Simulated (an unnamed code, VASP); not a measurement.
**Two plane-wave programs on CuO**

INCAR

```
SYSTEM = CuO
ALGO = Normal ; EDIFF = 1E-6
ENCUT = 820 ; GGA = PE
GGA_COMPAT = .False. ; ISIF = 2
ISMEAR = -1 ; LASPH = .True.
LCHARG = .True. ; LELF = .True.
LREAL = .False. ; LVHAR = .True.
LWAVE = .False. ; NBANDS = 33
NELM = 120 ; PREC = Accurate
SIGMA = 0.05
```

File KPOINTS:

```
k-points
0
Gamma
  7 7 4
  0 0 0
```

Contents of POSCAR:

```
CuO
1.0
    2.3418500000     -1.7113000000      0.0000000000
    2.3418500000      1.7113000000      0.0000000000
   -0.8500274268      0.0000000000      5.0578693947
Cu O
2 2
Direct
    0.5000000000      0.0000000000      0.5000000000
    0.0000000000      0.5000000000      0.0000000000
    0.4184000000      0.5816000000      0.7500000000
    0.5816000000      0.4184000000      0.2500000000
```

The input input.yaml:

```yaml
crystal:
  lattice:
    - [2.34185, -1.7113, 0.0]
    - [2.34185, 1.7113, 0.0]
    - [-0.8500274268, 0.0, 5.0578693947]
  atoms:
    - { symbol: Cu, position: [0.5, 0.0, 0.5] }
    - { symbol: Cu, position: [0.0, 0.5, 0.0] }
    - { symbol: O, position: [0.4184, 0.5816, 0.75] }
    - { symbol: O, position: [0.5816, 0.4184, 0.25] }
hamiltonian:
  xc: pbe
  pseudopotentials: { kind: paw }
kpoints:
  mp_grid: { grid: [7, 7, 4] }
scf:
  occupations: { method: fermi_dirac, width: 0.05 }
output:
  forces: true
  stress: true
  eigenvalues: true
```

Alike in both runs: task single point; functional PBE; k mesh 7 × 7 × 4; occupations fermi-dirac, width 0.05 eV; no spin polarisation.

```csv
,VASP,unnamed code
version,VASP 6.6.1,unnamed code
potentials or method,"VASP PAW PBE potentials, release 64 (Cu_sv_GW, O)",unnamed-code PAW
plane-wave cutoff (eV),820,420
valence electrons in the cell,50,50
```

The unnamed code gave:

| Property | Result |
| --- | --- |
| gap on the k mesh at the Fermi level (eV) | none |
| pressure (GPa) | 5.8 |
| traceless stress, the component that is largest in VASP (GPa) | 1.21 |
| rms of the force components (eV/Å) | 0.116 |

Q: Which values does VASP return?

A: gap on the k mesh at the Fermi level (eV): none; pressure (GPa): 4.9; traceless stress, the component that is largest in VASP (GPa): 1.15; rms of the force components (eV/Å): 0.112.

Atom by atom the forces differ by 0.003 eV/Å (rms over components). A gap of «none» marks a metal or a gap that the smearing closes. With one functional, cell and mesh, what is left measures potentials, basis and numerics.

Run times:

- unnamed code: 2.1 s of wall time on 2 threads of an Intel Xeon Platinum 8259CL (Skylake/Cascade Lake), started by `dft run input.yaml --threads 2 --pin off --max-ram 5120MiB --backend cpu --events-out ev --progress --plain --runs-dir out`.

Each run was timed once on a host shared with other jobs, which can slow it. A time includes anything else that the run computed. The unnamed code was a development build.
